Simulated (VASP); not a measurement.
# Ta2InSe4 in VASP: single point with PBE

Aim: the single point of Ta2InSe4 with PBE.

Everything below comes from runs of VASP 6.6.1. Logs are shortened: lines on timing, memory, paths and dates and some standing lists are left out, and cuts for length are marked.

### 1 The cell of the first run

The cell holds a slab with vacuum, 7 atoms: a = 3.441 Å, b = 3.441 Å, c = 27.658 Å, α = 90.00°, β = 90.00°, γ = 120.00°.

### 2 Single point, PBE

INCAR

```
SYSTEM = Ta2InSe4
PREC = Accurate
ENCUT = 400
EDIFF = 1E-6
ISMEAR = -1
SIGMA = 0.05
LREAL = .FALSE.
LASPH = .TRUE.
NELM = 120
ALGO = Normal
ISIF = 2
LWAVE = .FALSE.
LCHARG = .FALSE.
LDIPOL = .TRUE.
IDIPOL = 3
DIPOL = 0.5 0.5 0.500
GGA = PE
NBANDS = 38
GGA_COMPAT = .FALSE.
NELMDL = -8
```

KPOINTS

```
Automatic mesh
0
G
  9 9 1
  0 0 0
```

POSCAR

```
Ta2InSe4
1.0
    3.4409792069      0.0000000000      0.0000000000
   -1.7204896035      2.9799754070      0.0000000000
    0.0000000000      0.0000000000     27.6584868068
Se Ta In
4 2 1
Direct
    0.3333333300      0.6666666600      0.2711645092
    0.3333333300      0.6666666600      0.3908598074
    0.3333333300      0.6666666600      0.6091401926
    0.3333333300      0.6666666600      0.7288354908
    0.6666666700      0.3333333400      0.3310121583
    0.6666666700      0.3333333400      0.6689878417
    0.3333333300      0.6666666600      0.5000000000
```

Potentials or basis: VASP PAW PBE potentials, release 64 (Se, Ta_pv, In_d).

Launch:

```console
> cat potpaw_PBE.64/Se/POTCAR potpaw_PBE.64/Ta_pv/POTCAR potpaw_PBE.64/In_d/POTCAR > POTCAR
> mpirun -np 1 vasp_std > vasp.out
```

OUTCAR:

```text
SYSTEM = Ta2InSe4
   PREC = Accurate
   ENCUT = 400
   EDIFF = 1E-6
   ISMEAR = -1
   LREAL = .FALSE.
   LASPH = .TRUE.
   NELM = 120
   ISIF = 2
   GGA = PE
   NELMDL = -8

 ion  position               nearest neighbor table
   1  0.333  0.667  0.271-   5 2.59   5 2.59   5 2.59
   2  0.333  0.667  0.391-   5 2.59   5 2.59   5 2.59   7 3.02
   3  0.333  0.667  0.609-   6 2.59   6 2.59   6 2.59   7 3.02
   4  0.333  0.667  0.729-   6 2.59   6 2.59   6 2.59
   5  0.667  0.333  0.331-   1 2.59   2 2.59   1 2.59   2 2.59   1 2.59   2 2.59
   6  0.667  0.333  0.669-   3 2.59   4 2.59   3 2.59   4 2.59   3 2.59   4 2.59
   7  0.333  0.667  0.500-   2 3.02   3 3.02

  LATTYP: Found a hexagonal cell.
 ALAT       =     3.4409792069
 C/A-ratio  =     8.0379697591

  Lattice vectors:

 A1 = (   3.4409792069,   0.0000000000,   0.0000000000)
 A2 = (  -1.7204896035,   2.9799754070,   0.0000000000)
 A3 = (   0.0000000000,   0.0000000000,  27.6584868068)

Analysis of symmetry for initial positions (statically):
=====================================================================
 Subroutine PRICEL returns:
 Original cell was already a primitive cell.

 Routine SETGRP: Setting up the symmetry group for a
 hexagonal supercell.

 Subroutine GETGRP returns: Found 12 space group operations
 (whereof 12 operations were pure point group operations)
 out of a pool of 24 trial point group operations.

The static configuration has the point symmetry D_3h.

Analysis of symmetry for dynamics (positions and initial velocities):
=====================================================================
 Subroutine PRICEL returns:
 Original cell was already a primitive cell.

 Routine SETGRP: Setting up the symmetry group for a
 hexagonal supercell.

 Subroutine GETGRP returns: Found 12 space group operations
 (whereof 12 operations were pure point group operations)
 out of a pool of 24 trial point group operations.

The dynamic configuration has the point symmetry D_3h.

 Subroutine INISYM returns: Found 12 space group operations
 (whereof 12 operations are pure point group operations),
 and found     1 'primitive' translations

----------------------------------------------------------------------------------------

                                     Primitive cell

  volume of cell :     283.6110

  direct lattice vectors                    reciprocal lattice vectors
     3.440979207  0.000000000  0.000000000     0.290614950  0.167786620  0.000000000
    -1.720489603  2.979975407  0.000000000     0.000000000  0.335573239  0.000000000
     0.000000000  0.000000000 27.658486807     0.000000000  0.000000000  0.036155268

  length of vectors
     3.440979207  3.440979207 27.658486807     0.335573239  0.335573239  0.036155268

  position of ions in fractional coordinates (direct lattice)
     0.333333330  0.666666660  0.271164509
     0.333333330  0.666666660  0.390859807
     0.333333330  0.666666660  0.609140193
     0.333333330  0.666666660  0.728835491
     0.666666670  0.333333340  0.331012158
     0.666666670  0.333333340  0.668987842
     0.333333330  0.666666660  0.500000000

  ion indices of the primitive-cell ions
   primitive index   ion index
                 1           1
                 2           2
                 3           3
                 4           4
                 5           5
                 6           6
                 7           7

----------------------------------------------------------------------------------------

 KPOINTS: Automatic mesh

Automatic generation of k-mesh.
 Grid dimensions read from file:
 generate k-points for:    9    9    1

 Generating k-lattice:

  Cartesian coordinates                     Fractional coordinates (reciprocal lattice)
     0.032290550  0.018642958  0.000000000     0.111111111  0.000000000  0.000000000
     0.000000000  0.037285915  0.000000000     0.000000000  0.111111111  0.000000000
     0.000000000  0.000000000  0.036155268     0.000000000  0.000000000  1.000000000

  Length of vectors
     0.037285915  0.037285915  0.036155268

  Shift w.r.t. Gamma in fractional coordinates (k-lattice)
     0.000000000  0.000000000  0.000000000

 Subroutine IBZKPT returns following result:
 ===========================================

 Found     12 irreducible k-points:

 Following reciprocal coordinates:
            Coordinates               Weight
  0.000000  0.000000  0.000000      1.000000
  0.111111  0.000000  0.000000      6.000000
  0.222222  0.000000  0.000000      6.000000
  0.333333  0.000000  0.000000      6.000000
  0.444444  0.000000  0.000000      6.000000
  0.111111  0.111111  0.000000      6.000000
  0.222222  0.111111  0.000000     12.000000
  0.333333  0.111111  0.000000     12.000000
  0.444444  0.111111  0.000000      6.000000
  0.222222  0.222222  0.000000      6.000000
  0.333333  0.222222  0.000000     12.000000
  0.333333  0.333333  0.000000      2.000000
   k-points           NKPTS =     12   k-points in BZ     NKDIM =     12   number of bands    NBANDS=     38
   number of dos      NEDOS =    301   number of ions     NIONS =      7
   total plane-waves  NPLWV = 103680
   dimension x,y,z NGX =    24 NGY =   24 NGZ =  180
   dimension x,y,z NGXF=    48 NGYF=   48 NGZF=  360
   ions per type =               4   2   1
   NGX,Y,Z   is equivalent  to a cutoff of  11.60, 11.60, 10.82 a.u.
   NGXF,Y,Z  is equivalent  to a cutoff of  23.19, 23.19, 21.64 a.u.
 SYSTEM =  Ta2InSe4
   PREC   = accura    normal or accurate (medium, high low for compatibility)
   ISTART =      0    job   : 0-new  1-cont  2-samecut
   ICHARG =      2    charge: 1-file 2-atom 10-const
   ISPIN  =      1    spin polarized calculation?
   LNONCOLLINEAR =      F non collinear calculations
   LSORBIT =      F    spin-orbit coupling
   LASPH  =      T    aspherical Exc in radial PAW
   ENCUT  =  400.0 eV  29.40 Ry    5.42 a.u.   5.61  5.61 45.10*2*pi/ulx,y,z
   NELM   =    120;   NELMIN=  2; NELMDL= -8     # of ELM steps
   EDIFF  = 0.1E-05   stopping-criterion for ELM
   LREAL  =      F    real-space projection
   EDIFFG = 0.1E-04   stopping-criterion for IOM
   NSW    =      0    number of steps for IOM
   IBRION =     -1    ionic relax: 0-MD 1-quasi-New 2-CG
   NFREE  =      0    steps in history (QN), initial steepest desc. (CG)
   ISIF   =      2    stress and relaxation
   ISYM   =      2    0-nonsym 1-usesym 2-fastsym
   POTIM  = 0.5000    time-step for ionic-motion
   TEBEG  =    0.0;   TEEND  =   0.0 temperature during run
   PSTRESS=    0.0 pullay stress
   NELECT =      59.0000    total number of electrons
   NUPDOWN=      -1.0000    fix difference up-down
   EMIN   =  10.00;   EMAX   =-10.00  energy-range for DOS
   EFERMI =   0.00;   METHOD = LEGACY
   ISMEAR =    -1;   SIGMA  =   0.05  broadening in eV -4-tet -1-fermi 0-gaus
   EFERMI_NEDOS =   21; number of points for ismear=-14 and -15
   IALGO  =     38    algorithm
   IMIX   =      4    mixing-type and parameters
     AMIX     =   0.40;   BMIX     =  1.00
     AMIX_MAG =   1.60;   BMIX_MAG =  1.00
  volume/ion in A,a.u.               =      40.52       273.41
  Fermi-wavevector in a.u.,A,eV,Ry     =   0.970028  1.833088 12.802472  0.940955
  Thomas-Fermi vector in A             =   2.100130
   LORBIT       =      0    0 simple, 1 ext, 2 COOP (PROOUT), +10 PAW based schemes
   GGA     = PE    functional components
   LHFCALC =     F    Hartree Fock is set to
   AEXX    =    0.0000 exact exchange contribution
   IVDW    =     0    specifies the selected vdW correction
   LEPSILON=     F    determine dielectric tensor
   LRPA    =     F    only Hartree local field effects (RPA)
 non-spin polarized calculation
  energy-cutoff  :      400.00
  volume of cell :      283.61
 maximum number of plane-waves:      5215
 NGX is ok and might be reduce to    24
   NGX = 11   NGY = 11   NGZ = 91

 number of electron      59.0000018 magnetization

 dipolmoment           0.000000      0.000000      0.000000 electrons x Angstroem

 Free energy of the ion-electron system (eV)
  ---------------------------------------------------
  ext. energy  EPLUGINS =         0.00000000
  ---------------------------------------------------
  free energy    TOTEN  =       -45.18795612 eV

  energy without entropy =      -45.15347347  energy(sigma->0) =      -45.17071479

 E-fermi :   0.3261     XC(G=0):  -6.1483

 val. band max:        0.3237010017   @ k =   0.2222   0.0000   0.0000
 cond. band min:       0.3830544171   @ k =   0.3333   0.3333   0.0000
 fundamental gap:      0.0593534154
 Fermi energy:         0.3260808026

 k-point     1 :       0.0000    0.0000    0.0000
  band No.  band energies     occupation
      1     -34.2608      2.00000
      2     -34.2608      2.00000
      3     -34.1604      2.00000
      4     -34.1604      2.00000
      5     -34.1604      2.00000
      6     -34.1604      2.00000
[... 30 lines left out ...]
     37       3.6411      0.00000
     38       3.6442      0.00000

 k-point     2 :       0.1111    0.0000    0.0000
  band No.  band energies     occupation
      1     -34.2557      2.00000
      2     -34.2557      2.00000
      3     -34.1859      2.00000
      4     -34.1859      2.00000
      5     -34.1663      2.00000
      6     -34.1663      2.00000
[... 30 lines left out ...]
     37       3.8129      0.00000
     38       3.8193      0.00000

 k-point     3 :       0.2222    0.0000    0.0000
  band No.  band energies     occupation
      1     -34.2500      2.00000
      2     -34.2500      2.00000
      3     -34.2426      2.00000
      4     -34.2426      2.00000
      5     -34.1811      2.00000
      6     -34.1811      2.00000
[... 30 lines left out ...]
     37       4.4087      0.00000
     38       4.4390      0.00000

 k-point     4 :       0.3333    0.0000    0.0000
  band No.  band energies     occupation
      1     -34.3216      2.00000
      2     -34.3216      2.00000
      3     -34.2278      2.00000
      4     -34.2278      2.00000
      5     -34.1979      2.00000
      6     -34.1979      2.00000
[... 30 lines left out ...]
     37       4.1120      0.00000
     38       4.8337      0.00000

 k-point     5 :       0.4444    0.0000    0.0000
  band No.  band energies     occupation
      1     -34.3679      2.00000
      2     -34.3679      2.00000
      3     -34.2180      2.00000
      4     -34.2180      2.00000
      5     -34.2088      2.00000
      6     -34.2088      2.00000
[... 30 lines left out ...]
     37       4.4529      0.00000
     38       4.7525      0.00000

 k-point     6 :       0.1111    0.1111    0.0000
  band No.  band energies     occupation
      1     -34.2466      2.00000
      2     -34.2466      2.00000
      3     -34.2284      2.00000
      4     -34.2284      2.00000
      5     -34.1788      2.00000
      6     -34.1788      2.00000
[... 30 lines left out ...]
     37       4.2241      0.00000
     38       4.3357      0.00000

 k-point     7 :       0.2222    0.1111    0.0000
  band No.  band energies     occupation
      1     -34.2911      2.00000
      2     -34.2911      2.00000
      3     -34.2326      2.00000
      4     -34.2326      2.00000
      5     -34.1998      2.00000
      6     -34.1998      2.00000
[... 30 lines left out ...]
     37       3.7478      0.00000
     38       4.6309      0.00000

 k-point     8 :       0.3333    0.1111    0.0000
  band No.  band energies     occupation
      1     -34.3451      2.00000
      2     -34.3451      2.00000
      3     -34.2203      2.00000
      4     -34.2203      2.00000
      5     -34.2185      2.00000
      6     -34.2185      2.00000
[... 30 lines left out ...]
     37       4.0666      0.00000
     38       4.7114      0.00000

 k-point     9 :       0.4444    0.1111    0.0000
  band No.  band energies     occupation
      1     -34.3663      2.00000
      2     -34.3663      2.00000
      3     -34.2259      2.00000
      4     -34.2259      2.00000
      5     -34.2154      2.00000
      6     -34.2154      2.00000
[... 30 lines left out ...]
     37       4.1198      0.00000
     38       4.5049      0.00000

 k-point    10 :       0.2222    0.2222    0.0000
  band No.  band energies     occupation
      1     -34.3260      2.00000
      2     -34.3260      2.00000
      3     -34.2327      2.00000
      4     -34.2327      2.00000
      5     -34.2212      2.00000
      6     -34.2212      2.00000
[... 30 lines left out ...]
     37       3.7190      0.00000
     38       4.0588      0.00000

 k-point    11 :       0.3333    0.2222    0.0000
  band No.  band energies     occupation
      1     -34.3428      2.00000
      2     -34.3428      2.00000
      3     -34.2599      2.00000
      4     -34.2599      2.00000
      5     -34.2138      2.00000
      6     -34.2138      2.00000
[... 30 lines left out ...]
     37       4.1435      0.00000
     38       4.3170      0.00000

 k-point    12 :       0.3333    0.3333    0.0000
  band No.  band energies     occupation
      1     -34.3232      2.00000
      2     -34.3232      2.00000
      3     -34.2951      2.00000
      4     -34.2951      2.00000
      5     -34.2112      2.00000
      6     -34.2112      2.00000
[... 30 lines left out ...]
     37       4.1601      0.00000
     38       4.6420      0.00000

------------------------ aborting loop because EDIFF is reached ----------------------------------------

 vacuum level on the upper side and lower side of the slab       (xc-potential included)        -0.101        -0.101

  FORCE on cell =-STRESS in cart. coord.  units (eV):
  Direction    XX          YY          ZZ          XY          YZ          ZX
  --------------------------------------------------------------------------------------
  -------------------------------------------------------------------------------------
  Total        2.4934624      2.4934624      2.8892574     -0.0000000      0.0000000      0.0000000
  in kB       14.0860835     14.0860835     16.3220110     -0.0000000      0.0000000      0.0000000
  external PRESSURE =      14.8313926 kB  Pullay stress =       0.0000000 kB

 VOLUME and BASIS-vectors are now :
 -----------------------------------------------------------------------------
  energy-cutoff  :      400.00
  volume of cell :      283.61
      direct lattice vectors                 reciprocal lattice vectors
     3.440979207  0.000000000  0.000000000     0.290614950  0.167786620  0.000000000
    -1.720489603  2.979975407  0.000000000     0.000000000  0.335573239  0.000000000
     0.000000000  0.000000000 27.658486807     0.000000000  0.000000000  0.036155268

 POSITION                                       TOTAL-FORCE (eV/Angst)
 -----------------------------------------------------------------------------------
     -0.00000      1.98665      7.50000         0.000000     -0.000000     -0.301015
     -0.00000      1.98665     10.81059         0.000000      0.000000      0.324181
     -0.00000      1.98665     16.84790         0.000000      0.000000     -0.324181
     -0.00000      1.98665     20.15849         0.000000     -0.000000      0.301015
      1.72049      0.99333      9.15530         0.000000     -0.000000     -0.118050
      1.72049      0.99333     18.50319        -0.000000     -0.000000      0.118050
     -0.00000      1.98665     13.82924        -0.000000      0.000000     -0.000000
 -----------------------------------------------------------------------------------
    total drift:                               -0.000001      0.000025     -0.000000

  FREE ENERGIE OF THE ION-ELECTRON SYSTEM (eV)
  ---------------------------------------------------
  free  energy   TOTEN  =       -45.1879561191 eV

  energy  without entropy=      -45.1534734681  energy(sigma->0) =      -45.17071479

 vacuum level on the upper side and lower side of the slab         5.521         5.521
```

Run time: 4 min. Hardware: 1 thread of Intel Xeon 8259CL, shared host; peak memory 0.35 GiB.

What came out:

```yaml
Free_energy: -45.1880 eV
Largest_force: 0.324 eV/Å
Band_gap_on_the_k_mesh: zero (an odd number of electrons rules out a gap without spin polarisation)
```

Forces on the atoms (eV/Å):
```
Se   0.000  0.000 -0.301
Se   0.000  0.000  0.324
Se   0.000  0.000 -0.324
Se   0.000  0.000  0.301
Ta   0.000  0.000 -0.118
Ta   0.000  0.000  0.118
In   0.000  0.000  0.000
```

Caveat: spin-orbit coupling is left out, which moves the levels of the heavy elements.

The gap in the log of VASP goes by the Fermi energy; the results here count the filled bands.